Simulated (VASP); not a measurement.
# Rb3HS (Pm-3m) in VASP: single point with PBEsol

Aim: the single point of Rb3HS with PBEsol.

Everything below comes from runs of VASP 6.6.1. Logs are shortened: lines on timing, memory, paths and dates and some standing lists are left out, and cuts for length are marked.

## Step 1: The cell of the first run

It takes space group Pm-3m (No. 221, cubic). The conventional cell has a = 5.740 Å, b = 5.740 Å, c = 5.740 Å, α = 90.00°, β = 90.00°, γ = 90.00°. S (site symmetry m-3m) has 12 Rb at 4.06 Å and 8 H at 4.97 Å within 5.3 Å. Within 3.8 Å of H (site symmetry m-3m) lie 6 Rb at 2.87 Å. Rb (site symmetry 4/mmm) has 2 H at 2.87 Å within 3.8 Å.

## Step 2: Single point, PBEsol

INCAR reads:

```
SYSTEM = Rb3HS
PREC = Accurate
ENCUT = 520
EDIFF = 1E-6
ISMEAR = 0
SIGMA = 0.05
LREAL = .False.
LASPH = .True.
NELM = 80
ALGO = Normal
ISIF = 2
LWAVE = .False.
LCHARG = .False.
GGA = PS
NBANDS = 25
```

KPOINTS reads:

```
regular mesh
0
Gamma
  4 4 4
  0 0 0
```

POSCAR reads:

```
Rb3HS
1.0
    5.7400000000      0.0000000000      0.0000000000
    0.0000000000      5.7400000000      0.0000000000
    0.0000000000      0.0000000000      5.7400000000
S H Rb
1 1 3
Direct
    0.0000000000      0.0000000000      0.0000000000
    0.5000000000      0.5000000000      0.5000000000
    0.5000000000      0.5000000000      0.0000000000
    0.5000000000      0.0000000000      0.5000000000
    0.0000000000      0.5000000000      0.5000000000
```

Potentials or basis: VASP PAW PBE potentials, release 64 (S, H, Rb_sv).

Run with:

```bash
> cat potpaw_PBE.64/S/POTCAR potpaw_PBE.64/H/POTCAR potpaw_PBE.64/Rb_sv/POTCAR > POTCAR
> mpirun -np 1 vasp_std > vasp.out
```

OUTCAR:

```text
SYSTEM = Rb3HS
   PREC = Accurate
   ENCUT = 520
   EDIFF = 1E-6
   ISMEAR = 0
   LREAL = .False.
   LASPH = .True.
   NELM = 80
   ISIF = 2
   GGA = PS

 ion  position               nearest neighbor table
   1  0.000  0.000  0.000-   3 4.06   4 4.06   5 4.06   4 4.06   5 4.06   3 4.06   5 4.06   5 4.06
                             3 4.06   4 4.06   4 4.06   3 4.06
   2  0.500  0.500  0.500-   3 2.87   4 2.87   5 2.87   3 2.87   4 2.87   5 2.87
   3  0.500  0.500  0.000-   2 2.87   2 2.87   4 4.06   5 4.06   1 4.06   4 4.06   5 4.06   1 4.06
                             4 4.06   4 4.06   1 4.06   5 4.06   5 4.06   1 4.06
   4  0.500  0.000  0.500-   2 2.87   2 2.87   3 4.06   5 4.06   1 4.06   3 4.06   1 4.06   3 4.06
                             5 4.06   3 4.06   1 4.06   5 4.06   1 4.06   5 4.06
   5  0.000  0.500  0.500-   2 2.87   2 2.87   3 4.06   4 4.06   1 4.06   3 4.06   1 4.06   4 4.06
                             1 4.06   1 4.06   3 4.06   4 4.06   3 4.06   4 4.06

  LATTYP: Found a simple cubic cell.
 ALAT       =     5.7400000000

  Lattice vectors:

 A1 = (   5.7400000000,   0.0000000000,   0.0000000000)
 A2 = (   0.0000000000,   5.7400000000,   0.0000000000)
 A3 = (   0.0000000000,   0.0000000000,   5.7400000000)

Analysis of symmetry for initial positions (statically):
=====================================================================
 Subroutine PRICEL returns:
 Original cell was already a primitive cell.

 Routine SETGRP: Setting up the symmetry group for a
 simple cubic supercell.

 Subroutine GETGRP returns: Found 48 space group operations
 (whereof 48 operations were pure point group operations)
 out of a pool of 48 trial point group operations.

The static configuration has the point symmetry O_h .

Analysis of symmetry for dynamics (positions and initial velocities):
=====================================================================
 Subroutine PRICEL returns:
 Original cell was already a primitive cell.

 Routine SETGRP: Setting up the symmetry group for a
 simple cubic supercell.

 Subroutine GETGRP returns: Found 48 space group operations
 (whereof 48 operations were pure point group operations)
 out of a pool of 48 trial point group operations.

The dynamic configuration has the point symmetry O_h .

 Subroutine INISYM returns: Found 48 space group operations
 (whereof 48 operations are pure point group operations),
 and found     1 'primitive' translations

----------------------------------------------------------------------------------------

[... 87 lines left out ...]
   IBRION =     -1    ionic relax: 0-MD 1-quasi-New 2-CG
   NFREE  =      0    steps in history (QN), initial steepest desc. (CG)
   ISIF   =      2    stress and relaxation
   ISYM   =      2    0-nonsym 1-usesym 2-fastsym
   POTIM  = 0.5000    time-step for ionic-motion
   TEBEG  =    0.0;   TEEND  =   0.0 temperature during run
   PSTRESS=    0.0 pullay stress
   NELECT =      34.0000    total number of electrons
   NUPDOWN=      -1.0000    fix difference up-down
   EMIN   =  10.00;   EMAX   =-10.00  energy-range for DOS
   EFERMI =   0.00;   METHOD = LEGACY
   ISMEAR =     0;   SIGMA  =   0.05  broadening in eV -4-tet -1-fermi 0-gaus
   EFERMI_NEDOS =   21; number of points for ismear=-14 and -15
   IALGO  =     38    algorithm
   IMIX   =      4    mixing-type and parameters
     AMIX     =   0.40;   BMIX     =  1.00
     AMIX_MAG =   1.60;   BMIX_MAG =  1.00
  volume/ion in A,a.u.               =      37.82       255.25
  Fermi-wavevector in a.u.,A,eV,Ry     =   0.923966  1.746042 11.615469  0.853713
  Thomas-Fermi vector in A             =   2.049660
   LORBIT       =      0    0 simple, 1 ext, 2 COOP (PROOUT), +10 PAW based schemes
   GGA     = PS    functional components
   LHFCALC =     F    Hartree Fock is set to
   AEXX    =    0.0000 exact exchange contribution
   IVDW    =     0    specifies the selected vdW correction
   LEPSILON=     F    determine dielectric tensor
   LRPA    =     F    only Hartree local field effects (RPA)
 non-spin polarized calculation
 Gauss-broadening in eV      SIGMA  =   0.05
  energy-cutoff  :      520.00
  volume of cell :      189.12
 maximum number of plane-waves:      5112
 NGX is ok and might be reduce to    48
   NGX = 21   NGY = 21   NGZ = 21

 number of electron      33.9999998 magnetization

 Free energy of the ion-electron system (eV)
  ---------------------------------------------------
  ext. energy  EPLUGINS =         0.00000000
  ---------------------------------------------------
  free energy    TOTEN  =       -13.26835346 eV

  energy without entropy =      -13.26835346  energy(sigma->0) =      -13.26835346

 E-fermi :  -0.0112     XC(G=0):  -7.1276

 val. band max:       -0.2865960828   @ k =   0.0000   0.0000   0.0000
 cond. band min:       1.5740836913   @ k =   0.0000   0.0000   0.0000
 fundamental gap:      1.8606797742
 Fermi energy:        -0.0111668094

 k-point     1 :       0.0000    0.0000    0.0000
  band No.  band energies     occupation
      1     -27.4326      2.00000
      2     -27.3651      2.00000
      3     -27.3651      2.00000
      4     -11.7441      2.00000
      5     -11.7441      2.00000
      6     -11.7441      2.00000
[... 269 lines left out ...]
     24       5.9014      0.00000
     25       5.9061      0.00000

------------------------ aborting loop because EDIFF is reached ----------------------------------------

  FORCE on cell =-STRESS in cart. coord.  units (eV):
  Direction    XX          YY          ZZ          XY          YZ          ZX
  --------------------------------------------------------------------------------------
  -------------------------------------------------------------------------------------
  Total       -2.8800991     -2.8800991     -2.8800991     -0.0000000      0.0000000     -0.0000000
  in kB      -24.3995790    -24.3995790    -24.3995790     -0.0000000      0.0000000     -0.0000000
  external PRESSURE =     -24.3995790 kB  Pullay stress =       0.0000000 kB

 VOLUME and BASIS-vectors are now :
 -----------------------------------------------------------------------------
  energy-cutoff  :      520.00
  volume of cell :      189.12
      direct lattice vectors                 reciprocal lattice vectors
     5.740000000  0.000000000  0.000000000     0.174216028  0.000000000  0.000000000
     0.000000000  5.740000000  0.000000000     0.000000000  0.174216028  0.000000000
     0.000000000  0.000000000  5.740000000     0.000000000  0.000000000  0.174216028

 POSITION                                       TOTAL-FORCE (eV/Angst)
 -----------------------------------------------------------------------------------
      0.00000      0.00000      0.00000         0.000000      0.000000      0.000000
      2.87000      2.87000      2.87000         0.000000      0.000000      0.000000
      2.87000      2.87000      0.00000         0.000000      0.000000      0.000000
      2.87000      0.00000      2.87000         0.000000      0.000000      0.000000
      0.00000      2.87000      2.87000         0.000000      0.000000      0.000000
 -----------------------------------------------------------------------------------
    total drift:                                0.000000     -0.000000     -0.000000

  FREE ENERGIE OF THE ION-ELECTRON SYSTEM (eV)
  ---------------------------------------------------
  free  energy   TOTEN  =       -13.2683534638 eV

  energy  without entropy=      -13.2683534638  energy(sigma->0) =      -13.26835346
```

stdout:

```text
POSCAR found type information on POSCAR S H Rb
 POSCAR found :  3 types and       5 ions
 scaLAPACK will be used
 -----------------------------------------------------------------------------
|                                                                             |
|                                                                             |
|     You enforced a specific xc type in the INCAR file but a different       |
|     I HOPE YOU KNOW WHAT YOU ARE DOING!                                     |
|                                                                             |
 -----------------------------------------------------------------------------

 LDA part: xc-table for (Slater+PW92), standard interpolation
 POSCAR, INCAR and KPOINTS ok, starting setup
 FFT: planning ... GRIDC
 FFT: planning ... GRID_SOFT
 FFT: planning ... GRID
 WAVECAR not read
 entering main loop
```

Run time: 2 min. Hardware: 1 thread of Intel Xeon 6975P-C, shared host; peak memory 0.32 GiB.

What came out:

```yaml
Free_energy: -13.2684 eV
Pressure: -2.4 GPa
Band_gap_on_the_k_mesh: 1.86 eV, direct
```

Levels at points of the mesh, in eV from the valence-band top:
```
           k point  band 14  band 15  band 16  band 17  band 18  band 19  band 20  band 21
(0.00, 0.00, 0.00)    -2.37     0.00     0.00     0.00     1.86     3.20     3.20     4.06
(0.50, 0.00, 0.00)    -1.91    -0.55    -0.09    -0.09     2.56     4.13     4.23     4.53
(0.50, 0.50, 0.00)    -1.37    -0.45    -0.45    -0.16     3.48     3.48     4.30     4.37
(0.50, 0.50, 0.50)    -0.87    -0.20    -0.20    -0.20     2.49     2.49     2.49     4.15
```

Caveat: the PAW data sets were made with another functional, which shifts forces and pressure a little.
